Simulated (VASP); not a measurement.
A run of VASP 6.6.1 is set up as follows.

INCAR

```
SYSTEM = Co
ALGO     = Normal         ! electronic algorithm
EDIFF    = 1E-6           ! SCF threshold, eV
ENCUT    = 520            ! plane-wave cutoff, eV
GGA      = PE             ! functional
ISIF     = 2              ! what is computed and relaxed
ISMEAR   = -1             ! smearing method
LASPH    = .TRUE.         ! aspherical terms in the spheres
LCHARG   = .FALSE.        ! write CHGCAR
LREAL    = .FALSE.        ! projectors in reciprocal space
LWAVE    = .FALSE.        ! write WAVECAR
NBANDS   = 10             ! bands
NELM     = 100            ! most SCF steps
PREC     = Accurate       ! precision mode
SIGMA    = 0.1            ! smearing width, eV
```

The input KPOINTS:

```
k-points
0
G
  26 26 26
  0 0 0
```

File POSCAR:

```
Co
1.0
   -1.4361933613      1.4361933613      1.4361933613
    1.4361933613     -1.4361933613      1.4361933613
    1.4361933613      1.4361933613     -1.4361933613
Co
1
Direct
    0.0000000000      0.0000000000      0.0000000000
```

Potentials or basis: VASP PAW PBE potentials, release 64 (Co).

The run is started by

```sh
$ cat potpaw_PBE.64/Co/POTCAR > POTCAR
$ mpirun -np 1 vasp_std > vasp.out
```

Problem. Estimate the pressure.

Solution. -20.5 GPa.

Caveat: the run has no spin polarisation. Spin polarisation is off, so any magnetic state and its effect on volume and gap are missing.

The PBE single point behind this needed 39 s (wall time) on one MPI rank of Intel Xeon 6975P-C. The host was shared, so the time is rough.
